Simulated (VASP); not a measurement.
A run of VASP 6.6.1 is set up as follows.

Contents of INCAR:

```
SYSTEM = Br
  PREC = Accurate
  ENCUT = 500
  EDIFF = 1E-6
  ISMEAR = -1
  SIGMA = 0.05
  LREAL = .FALSE.
  LASPH = .TRUE.
  NELM = 120
  ALGO = Normal
  ISIF = 2
  LWAVE = .FALSE.
  LCHARG = .TRUE.
  GGA = PE
  LELF = .TRUE.
  LVHAR = .TRUE.
  NBANDS = 14
  GGA_COMPAT = .FALSE.
```

Contents of KPOINTS:

```
Automatic mesh
0
G
  12 12 12
  0 0 0
```

The input POSCAR:

```
Br
1.0
    1.6140394974     -0.9318661383      2.6402761452
    0.0000000000      1.8637322766      2.6402761452
   -1.6140394974     -0.9318661383      2.6402761452
Br
2
Direct
    0.2500000000      0.2500000000      0.2500000000
   -0.2500000000     -0.2500000000     -0.2500000000
```

Potentials or basis: VASP PAW PBE potentials, release 64 (Br).

Launch:

```console
$ cat potpaw_PBE.64/Br/POTCAR > POTCAR
$ mpirun -np 1 vasp_std > vasp.out
```

Problem. What does it give for the band gap on the k mesh?

Solution. Zero (bands 7 and 8 overlap by 7.92 eV).

Problem. Predict the pressure.

Solution. 217.0 GPa.

Stress tensor (GPa, compression positive):
```
216.74   0.00   0.00
  0.00 216.74   0.00
  0.00   0.00 217.52
```

Caveat: the cell stands under pressure.

The PBE single point behind this (2 atoms in its input) needed 25 s of wall time on one MPI rank of Intel Xeon 8481C. The host was shared with other jobs, which can slow a run.
